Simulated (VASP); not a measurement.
## NaCoSe2S8: single point with PBEsol+U

Crystal: NaCoSe2S8.

```xyz
12
Lattice="4.8579 3.2018 0.0000 4.8579 -3.2018 0.0000 0.3606 0.0000 -8.4627" Properties=species:S:1:pos:R:3 pbc="T T T"
Na    0.1803    0.0000   -4.2314
Co    0.0000    0.0000    0.0000
Se    3.8280    0.0000   -6.5661
Se    6.2483    0.0000   -1.8966
S     2.6398    0.0000   -8.0946
S     7.4365    0.0000   -0.3681
S     2.9881    0.0000   -4.8694
S     7.0882    0.0000   -3.5933
S     4.9717    1.5772   -6.7296
S     5.1046    1.5772   -1.7332
S     5.1046   -1.5772   -1.7332
S     4.9717   -1.5772   -6.7296
```

| Item | Value |
| --- | --- |
| Program | VASP 6.6.1 |
| Task | single point |
| Functional | PBEsol |
| Potentials or basis | VASP PAW PBE potentials, release 64 (Na_pv, Co, Se, S) |
| Cutoff | 520 eV |
| k mesh | 4 × 4 × 2 |
| Occupations | fermi-dirac, width 0.0411 eV |
| Spin | no spin polarisation |
| Hubbard terms | Co d U = 2.13 eV |

```
Pressure      : 17.6 GPa
Largest force : 6.901 eV/Å
```

Forces on the atoms (eV/Å):
```
Na   0.000  0.000  0.000
Co   0.000  0.000  0.000
Se  -1.134  0.000 -0.839
Se   1.134  0.000  0.839
S   -3.894  0.000 -5.698
S    3.894  0.000  5.698
S   -2.484  0.000  6.205
S    2.484  0.000 -6.205
S    3.844  5.308 -0.376
S   -3.844  5.308  0.376
S   -3.844 -5.308  0.376
S    3.844 -5.308 -0.376
```

Stress tensor (GPa, compression positive):
```
16.26  0.00 -0.10
 0.00 15.87  0.00
-0.10  0.00 20.75
```

Levels at points of the mesh, in eV from the Fermi level:
```csv
k point,band 36,band 37,band 38,band 39,band 40,band 41
"(0.00, 0.00, 0.00)",-0.53,-0.32,0.00,0.03,0.76,1.87
"(0.50, 0.00, 0.00)",-0.71,-0.67,-0.57,0.03,0.65,2.86
"(0.50, 0.50, 0.00)",-0.62,-0.28,-0.04,0.47,0.93,1.90
"(0.00, 0.00, 0.50)",-0.76,-0.03,-0.02,0.02,0.87,1.99
"(0.50, 0.00, 0.50)",-0.75,-0.68,-0.59,0.03,0.69,2.85
"(0.50, 0.50, 0.50)",-0.45,-0.43,-0.14,0.44,0.81,1.87
```

Eigenvalues of the final occupation matrices:
| site | spin | trace | eigenvalues |
| --- | --- | --- | --- |
| site 2 d | 1 | 3.70 | 0.47 0.49 0.89 0.93 0.93 |
| site 2 d | 2 | 3.70 | 0.47 0.49 0.89 0.93 0.93 |

Run time: 5.1 min on 1 thread of Intel(R) Xeon(R) Platinum 8488C (Sapphire Rapids), on a shared host, peak memory 0.49 GiB.

Caveat: the k points lie up to 0.37 Å⁻¹ apart; the PAW data sets were made with another functional, which shifts forces and pressure a little; the run has no spin polarisation; U without spin polarisation on a metal has little footing. Spin polarisation is off, so any magnetic state and its effect on volume and gap are missing.
